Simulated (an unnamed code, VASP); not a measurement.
# H in VASP and in the unnamed code

```
CELL_PARAMETERS angstrom
3.84013 0.00000 0.00000
-1.92007 3.32565 0.00000
0.00000 0.00000 5.04666
ATOMIC_POSITIONS crystal
H 0.33333 0.66667 0.17563
H 0.66667 0.33333 0.67563
H 0.66667 0.33333 0.82437
H 0.33333 0.66667 0.32437
```

Alike in both runs: functional PBE; k mesh 9 × 9 × 6; occupations gaussian, width 0.02 eV; no spin polarisation.

The unnamed code relaxed the structure, and its values are those at the end. VASP's run is a single point on that final structure, the one shown.

|  | VASP | unnamed code |
| --- | --- | --- |
| version | VASP 6.6.1 | unnamed code |
| potentials or method | VASP PAW PBE potentials, release 64 (H) | scalar-relativistic, plane waves, PAW |
| plane-wave cutoff (eV) | 500 | 420 |
| valence electrons in the cell | 4 | 4 |

The unnamed code gave:

```
gap on the k mesh at the Fermi level (eV) : 9.29
least direct gap on the mesh (eV)         : 9.29
pressure (GPa)                            : 0.0
rms of the force components (eV/Å)        : 0.001
```

Question: What did VASP give for the same quantities?

Answer: gap on the k mesh at the Fermi level (eV): 9.29; least direct gap on the mesh (eV): 9.29; pressure (GPa): -0.2; rms of the force components (eV/Å): 0.004.

The functional is the same, so the differences come from potentials, cutoffs and numerics. The unnamed code's warnings: stress scf threshold loose.

Time and hardware:

- unnamed code: 3.4 s of wall time on 1 thread of an Arm Neoverse V1, started by `dft run input.yaml --threads 1 --pin off --max-ram 2560MiB --backend cpu --events-out ev --progress --plain --runs-dir out`.

Each time is that of a single run on a shared host, so it is rough. The unnamed code's time covers its whole relaxation, of 3 steps. The unnamed code was a development build. These times show the scale of the cost.
